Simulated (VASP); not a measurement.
# Al2O3 (Pm) in VASP: notebook

The runs below take Al2O3 through single point, with r2SCAN.

All numbers are computed with VASP 6.6.1; they aren't measurements. Logs are shortened: lines on timing, memory, paths and dates and some standing lists are left out, and cuts for length are marked.

## Step 1: The cell of the first run

It takes space group Pm (No. 6, monoclinic). The conventional cell has a = 4.629 Å, b = 2.995 Å, c = 9.640 Å, α = 90.00°, β = 94.59°, γ = 90.00°. Al (site symmetry m) has 4 O at 1.79 to 2.00 Å within 2.4 Å. Al (site symmetry m) has 4 O at 1.67 to 1.80 Å within 2.2 Å. Within 2.2 Å of Al (site symmetry m) lie 4 O at 1.67 to 1.80 Å. Within 2.2 Å of Al (site symmetry m) lie 4 O at 1.67 to 1.80 Å. Within 2.4 Å of O (site symmetry m) lie 3 Al at 1.79 to 1.80 Å. Within 2.2 Å of O (site symmetry m) lie 2 Al at 1.67 Å. O (site symmetry m) has 3 Al at 1.79 to 1.80 Å within 2.4 Å. Within 2.4 Å of O (site symmetry m) lie 3 Al at 1.79 to 1.80 Å.

## Step 2: Single point, r2SCAN (the part above a cut slid along it)

Contents of POSCAR:

```
Al2O3
1.0
    0.0000000000      0.0000000000     -2.9954281823
   -4.6289548234      0.0000000000      0.0000000000
   -3.8573080543      9.6087998631      0.0000000000
Al O
4 6
Direct
    0.5000000000     -0.1777604419      0.9153998761
    0.5000000000      0.2034660819      0.2538001239
    0.0000000000     -0.5430993683      0.7538001239
    0.0000000000      0.5688050083      0.4153998761
    0.5000000000     -0.4052871568      0.8072010545
    0.0000000000     -0.4871471800      0.5846000000
    0.0000000000     -0.0233441206      0.3072010545
    0.0000000000      0.0490497606      0.8619989455
    0.5000000000      0.4309927968      0.3619989455
    0.5000000000      0.4295028200      0.0846000000
```

Contents of INCAR.step1:

```
SYSTEM = Al2O3
PREC = Accurate
ENCUT = 660
ISMEAR = 0
SIGMA = 0.05
LREAL = .FALSE.
LASPH = .TRUE.
NELM = 120
NBANDS = 35
GGA = PE
ALGO = Normal
EDIFF = 1E-5
LWAVE = .TRUE.
LCHARG = .FALSE.
GGA_COMPAT = .FALSE.
```

Contents of INCAR.step2:

```
SYSTEM = Al2O3
PREC = Accurate
ENCUT = 660
EDIFF = 1E-6
ISMEAR = 0
SIGMA = 0.05
LREAL = .FALSE.
LASPH = .TRUE.
NELM = 120
ALGO = Normal
ISIF = 2
LWAVE = .FALSE.
LCHARG = .TRUE.
METAGGA = R2SCAN
LMIXTAU = .TRUE.
LELF = .TRUE.
LVHAR = .TRUE.
NBANDS = 35
ISTART = 1
GGA_COMPAT = .FALSE.
```

Contents of KPOINTS:

```
Automatic mesh
0
G
  7 5 3
  0 0 0
```

Potentials or basis: VASP PAW PBE potentials, release 64 (Al, O).

Run with:

```sh
$ cat potpaw_PBE.64/Al/POTCAR potpaw_PBE.64/O/POTCAR > POTCAR
$ cp INCAR.step1 INCAR
$ mpirun -np 1 vasp_std > vasp.out
$ cp INCAR.step2 INCAR
$ mpirun -np 1 vasp_std > vasp.out
```

OUTCAR:

```text
SYSTEM = Al2O3
   PREC = Accurate
   ENCUT = 660
   EDIFF = 1E-6
   ISMEAR = 0
   LREAL = .FALSE.
   LASPH = .TRUE.
   NELM = 120
   ISIF = 2
   METAGGA = R2SCAN
   ISTART = 1

 ion  position               nearest neighbor table
   1  0.500  0.822  0.915-   8 1.79   8 1.79   5 1.80  10 2.00   3 3.16   3 3.16   3 3.16   3 3.16

   2  0.500  0.203  0.254-  10 1.67   7 1.79   7 1.79   9 1.80   4 3.16   4 3.16   4 3.16   4 3.16

   3  0.000  0.457  0.754-   6 1.67   5 1.79   5 1.79   8 1.80   1 3.16   1 3.16   1 3.16   1 3.16
                             4 3.35
   4  0.000  0.569  0.415-   6 1.67   9 1.79   9 1.79   7 1.80   2 3.16   2 3.16   2 3.16   2 3.16
                             3 3.35
   5  0.500  0.595  0.807-   3 1.79   3 1.79   1 1.80
   6  0.000  0.513  0.585-   3 1.67   4 1.67
   7  0.000  0.977  0.307-   2 1.79   2 1.79   4 1.80
   8  0.000  0.049  0.862-   1 1.79   1 1.79   3 1.80
   9  0.500  0.431  0.362-   4 1.79   4 1.79   2 1.80
  10  0.500  0.430  0.085-   2 1.67   1 2.00

  LATTYP: Found a simple monoclinic cell.
 ALAT       =     4.6289548234
 B/A-ratio  =     0.6471068085
 C/A-ratio  =     2.0824861052
 COS(beta)  =    -0.0800485533

  Lattice vectors:

 A1 = (  -4.6289548234,   0.0000000000,   0.0000000000)
 A2 = (   0.0000000000,   0.0000000000,   2.9954281823)
 A3 = (   0.7716467691,   9.6087998631,   0.0000000000)

Analysis of symmetry for initial positions (statically):
=====================================================================
 Subroutine PRICEL returns:
 Original cell was already a primitive cell.

 Routine SETGRP: Setting up the symmetry group for a
 simple monoclinic supercell.

 Subroutine GETGRP returns: Found  2 space group operations
 (whereof  2 operations were pure point group operations)
 out of a pool of  4 trial point group operations.

The static configuration has the point symmetry C_1h.

Analysis of symmetry for dynamics (positions and initial velocities):
=====================================================================
 Subroutine PRICEL returns:
 Original cell was already a primitive cell.

 Routine SETGRP: Setting up the symmetry group for a
 simple monoclinic supercell.

 Subroutine GETGRP returns: Found  2 space group operations
 (whereof  2 operations were pure point group operations)
 out of a pool of  4 trial point group operations.

The dynamic configuration has the point symmetry C_1h.

 Subroutine INISYM returns: Found  2 space group operations
 (whereof  2 operations are pure point group operations),
 and found     1 'primitive' translations

----------------------------------------------------------------------------------------

                                     Primitive cell

  volume of cell :     133.2328

  direct lattice vectors                    reciprocal lattice vectors
     0.000000000  0.000000000 -2.995428182     0.000000000  0.000000000 -0.333842088
    -4.628954823  0.000000000  0.000000000    -0.216031488 -0.086722589  0.000000000
    -3.857308054  9.608799863  0.000000000     0.000000000  0.104071269  0.000000000

  length of vectors
     2.995428182  4.628954823 10.354122862     0.333842088  0.232788340  0.104071269

  position of ions in fractional coordinates (direct lattice)
     0.500000000  0.822239558  0.915399876
     0.500000000  0.203466082  0.253800124
     0.000000000  0.456900632  0.753800124
     0.000000000  0.568805008  0.415399876
     0.500000000  0.594712843  0.807201054
     0.000000000  0.512852820  0.584600000
     0.000000000  0.976655879  0.307201054
     0.000000000  0.049049761  0.861998945
     0.500000000  0.430992797  0.361998945
     0.500000000  0.429502820  0.084600000

  ion indices of the primitive-cell ions
   primitive index   ion index
                 1           1
                 2           2
                 3           3
                 4           4
                 5           5
                 6           6
                 7           7
                 8           8
                 9           9
                10          10

----------------------------------------------------------------------------------------

 KPOINTS: Automatic mesh

Automatic generation of k-mesh.
 Grid dimensions read from file:
 generate k-points for:    7    5    3

 Generating k-lattice:

  Cartesian coordinates                     Fractional coordinates (reciprocal lattice)
     0.000000000  0.000000000 -0.047691727     0.142857143  0.000000000  0.000000000
    -0.043206298 -0.017344518  0.000000000     0.000000000  0.200000000  0.000000000
     0.000000000  0.034690423  0.000000000     0.000000000  0.000000000  0.333333333

  Length of vectors
     0.047691727  0.046557668  0.034690423

  Shift w.r.t. Gamma in fractional coordinates (k-lattice)
     0.000000000  0.000000000  0.000000000

 Subroutine IBZKPT returns following result:
 ===========================================

 Found     32 irreducible k-points:

 Following reciprocal coordinates:
            Coordinates               Weight
  0.000000  0.000000  0.000000      1.000000
  0.142857  0.000000  0.000000      2.000000
  0.285714  0.000000  0.000000      2.000000
  0.428571  0.000000  0.000000      2.000000
  0.000000  0.200000 -0.000000      2.000000
  0.142857  0.200000 -0.000000      4.000000
[... 16 lines left out ...]
  0.285714  0.400000  0.333333      4.000000
  0.428571  0.400000  0.333333      4.000000
 [... further k-points ...]
   k-points           NKPTS =     32   k-points in BZ     NKDIM =     32   number of bands    NBANDS=     35
   number of dos      NEDOS =    301   number of ions     NIONS =     10
   total plane-waves  NPLWV = 100800
   dimension x,y,z NGX =    28 NGY =   40 NGZ =   90
   dimension x,y,z NGXF=    56 NGYF=   80 NGZF=  180
   ions per type =               4   6
   NGX,Y,Z   is equivalent  to a cutoff of  15.54, 14.37, 14.45 a.u.
   NGXF,Y,Z  is equivalent  to a cutoff of  31.08, 28.73, 28.90 a.u.
 SYSTEM =  Al2O3
   PREC   = accura    normal or accurate (medium, high low for compatibility)
   ISTART =      1    job   : 0-new  1-cont  2-samecut
   ICHARG =      0    charge: 1-file 2-atom 10-const
   ISPIN  =      1    spin polarized calculation?
   LNONCOLLINEAR =      F non collinear calculations
   LSORBIT =      F    spin-orbit coupling
   LASPH  =      T    aspherical Exc in radial PAW
   ENCUT  =  660.0 eV  48.51 Ry    6.96 a.u.   6.27  9.70 21.69*2*pi/ulx,y,z
   NELM   =    120;   NELMIN=  2; NELMDL=  0     # of ELM steps
   EDIFF  = 0.1E-05   stopping-criterion for ELM
   LREAL  =      F    real-space projection
[... 7 lines left out ...]
   TEBEG  =    0.0;   TEEND  =   0.0 temperature during run
   PSTRESS=    0.0 pullay stress
   NELECT =      48.0000    total number of electrons
   NUPDOWN=      -1.0000    fix difference up-down
   EMIN   =  10.00;   EMAX   =-10.00  energy-range for DOS
   EFERMI =   0.00;   METHOD = LEGACY
   ISMEAR =     0;   SIGMA  =   0.05  broadening in eV -4-tet -1-fermi 0-gaus
   EFERMI_NEDOS =   21; number of points for ismear=-14 and -15
   IALGO  =     38    algorithm
   IMIX   =      4    mixing-type and parameters
     AMIX     =   0.40;   BMIX     =  1.00
     AMIX_MAG =   1.60;   BMIX_MAG =  1.00
  volume/ion in A,a.u.               =      13.32        89.91
  Fermi-wavevector in a.u.,A,eV,Ry     =   1.164890  2.201323 18.462680  1.356969
  Thomas-Fermi vector in A             =   2.301422
   LORBIT       =      0    0 simple, 1 ext, 2 COOP (PROOUT), +10 PAW based schemes
   METAGGA = R2SCAN    functional components
   LHFCALC =     F    Hartree Fock is set to
   AEXX    =    0.0000 exact exchange contribution
   IVDW    =     0    specifies the selected vdW correction
   LEPSILON=     F    determine dielectric tensor
   LRPA    =     F    only Hartree local field effects (RPA)
 non-spin polarized calculation
 Gauss-broadening in eV      SIGMA  =   0.05
  energy-cutoff  :      660.00
  volume of cell :      133.23
 maximum number of plane-waves:      5150
 NGX is ok and might be reduce to    28
   NGX = 13   NGY = 19   NGZ = 43

 number of electron      48.0000000 magnetization

 Free energy of the ion-electron system (eV)
  ---------------------------------------------------
  ext. energy  EPLUGINS =         0.00000000
  ---------------------------------------------------
  free energy    TOTEN  =       -93.75979721 eV

  energy without entropy =      -93.75979721  energy(sigma->0) =      -93.75979721

 E-fermi :   3.0368     XC(G=0):  -9.4540

 val. band max:        2.8078413316   @ k =   0.0000   0.4000   0.3333
 cond. band min:       5.5120123174   @ k =   0.0000   0.0000   0.0000
 fundamental gap:      2.7041709858
 Fermi energy:         3.0368241679

 k-point     1 :       0.0000    0.0000    0.0000
  band No.  band energies     occupation
      1     -18.7188      2.00000
      2     -18.0903      2.00000
      3     -17.3828      2.00000
      4     -16.9132      2.00000
      5     -15.6160      2.00000
      6     -14.5956      2.00000
[... 27 lines left out ...]
     34      13.7623      0.00000
     35      14.3573      0.00000

 k-point     2 :       0.1429    0.0000    0.0000
  band No.  band energies     occupation
      1     -18.6079      2.00000
      2     -17.9707      2.00000
      3     -17.3542      2.00000
      4     -16.8914      2.00000
      5     -15.5708      2.00000
      6     -14.5448      2.00000
[... 27 lines left out ...]
     34      13.8849      0.00000
     35      14.1479      0.00000

 k-point     3 :       0.2857    0.0000    0.0000
  band No.  band energies     occupation
      1     -18.3282      2.00000
      2     -17.6566      2.00000
      3     -17.3097      2.00000
      4     -16.8775      2.00000
      5     -15.4671      2.00000
      6     -14.4279      2.00000
[... 27 lines left out ...]
     34      13.4681      0.00000
     35      14.1903      0.00000

 k-point     4 :       0.4286    0.0000    0.0000
  band No.  band energies     occupation
      1     -18.0516      2.00000
      2     -17.3173      2.00000
      3     -17.2728      2.00000
      4     -16.9855      2.00000
      5     -15.3812      2.00000
      6     -14.3314      2.00000
[... 27 lines left out ...]
     34      13.5959      0.00000
     35      13.9718      0.00000

 k-point     5 :       0.0000    0.2000   -0.0000
  band No.  band energies     occupation
      1     -18.6372      2.00000
      2     -17.9922      2.00000
      3     -17.4917      2.00000
      4     -17.0425      2.00000
      5     -15.6079      2.00000
      6     -14.5923      2.00000
[... 638 lines left out ...]
 k-point    22 :       0.1429    0.4000    0.3333
  band No.  band energies     occupation
      1     -18.3777      2.00000
      2     -17.6574      2.00000
      3     -17.6122      2.00000
      4     -17.2961      2.00000
      5     -15.5534      2.00000
      6     -14.5358      2.00000
[... 27 lines left out ...]
     34      13.4523      0.00000
     35      13.8167      0.00000

 k-point    23 :       0.2857    0.4000    0.3333
  band No.  band energies     occupation
      1     -18.1835      2.00000
      2     -17.4752      2.00000
      3     -17.3946      2.00000
      4     -17.1566      2.00000
      5     -15.4558      2.00000
      6     -14.4208      2.00000
[... 27 lines left out ...]
     34      13.4268      0.00000
     35      13.6375      0.00000

 k-point    24 :       0.4286    0.4000    0.3333
  band No.  band energies     occupation
      1     -18.0169      2.00000
      2     -17.3302      2.00000
      3     -17.1646      2.00000
      4     -17.0739      2.00000
      5     -15.3780      2.00000
      6     -14.3264      2.00000
[... 27 lines left out ...]
     34      12.9190      0.00000
     35      13.4745      0.00000

 [... further k-points ...]

------------------------ aborting loop because EDIFF is reached ----------------------------------------

  FORCE on cell =-STRESS in cart. coord.  units (eV):
  Direction    XX          YY          ZZ          XY          YZ          ZX
  --------------------------------------------------------------------------------------
  -------------------------------------------------------------------------------------
  Total       -4.3606222     -4.2608871     -0.7978069     -4.6137657      0.0000000      0.0000000
  in kB      -52.4382317    -51.2388781     -9.5939488    -55.4823840      0.0000000      0.0000000
  external PRESSURE =     -37.7570195 kB  Pullay stress =       0.0000000 kB

 VOLUME and BASIS-vectors are now :
 -----------------------------------------------------------------------------
  energy-cutoff  :      660.00
  volume of cell :      133.23
      direct lattice vectors                 reciprocal lattice vectors
     0.000000000  0.000000000 -2.995428182     0.000000000  0.000000000 -0.333842088
    -4.628954823  0.000000000  0.000000000    -0.216031488 -0.086722589  0.000000000
    -3.857308054  9.608799863  0.000000000     0.000000000  0.104071269  0.000000000

 POSITION                                       TOTAL-FORCE (eV/Angst)
 -----------------------------------------------------------------------------------
     -7.33709      8.79589     -1.49771         2.883930      2.511744      0.000000
     -1.92082      2.43871     -1.49771        -0.272409     -0.121961      0.000000
     -5.02261      7.24311      0.00000        -0.561233     -0.087319      0.000000
     -4.23530      3.99149      0.00000         0.078156     -0.285334      0.000000
     -5.86652      7.75623     -1.49771        -0.059729     -0.628836      0.000000
     -4.62895      5.61730      0.00000         0.058999      0.269299      0.000000
     -5.70587      2.95183      0.00000         0.164503      0.119483      0.000000
     -3.55204      8.28278      0.00000         0.497214      0.952860      0.000000
     -3.39139      3.47838     -1.49771        -0.102891      0.246937      0.000000
     -2.31448      0.81290     -1.49771        -2.686540     -2.976874      0.000000
 -----------------------------------------------------------------------------------
    total drift:                               -0.007770      0.005363     -0.000000

  FREE ENERGIE OF THE ION-ELECTRON SYSTEM (eV)
  ---------------------------------------------------
  free  energy   TOTEN  =       -93.7597972138 eV

  energy  without entropy=      -93.7597972138  energy(sigma->0) =      -93.75979721
```

Wall time 17 min (1 thread of Oxide Virtual Turin-like, shared host); peak memory 0.39 GiB.

What came out:

```
Free energy            : -93.7598 eV
Pressure               : -3.8 GPa
Largest force          : 4.010 eV/Å
Band gap on the k mesh : 2.70 eV (least direct gap 2.71 eV)
```

Forces on the atoms (eV/Å):
```
Al   2.884  2.512  0.000
Al  -0.272 -0.122  0.000
Al  -0.561 -0.087  0.000
Al   0.078 -0.285  0.000
O   -0.060 -0.629  0.000
O    0.059  0.269  0.000
O    0.165  0.119  0.000
O    0.497  0.953  0.000
O   -0.103  0.247  0.000
O   -2.687 -2.977  0.000
```

Stress tensor (GPa, compression positive):
```
-5.24 -5.55  0.00
-5.55 -5.12  0.00
 0.00  0.00 -0.96
```

Caveat: the cell differs from its parent crystal (the part above a cut slid along it); the cell stands under tension; the PAW data sets were made with another functional, which shifts forces and pressure a little.

[end of part 1 of 3]
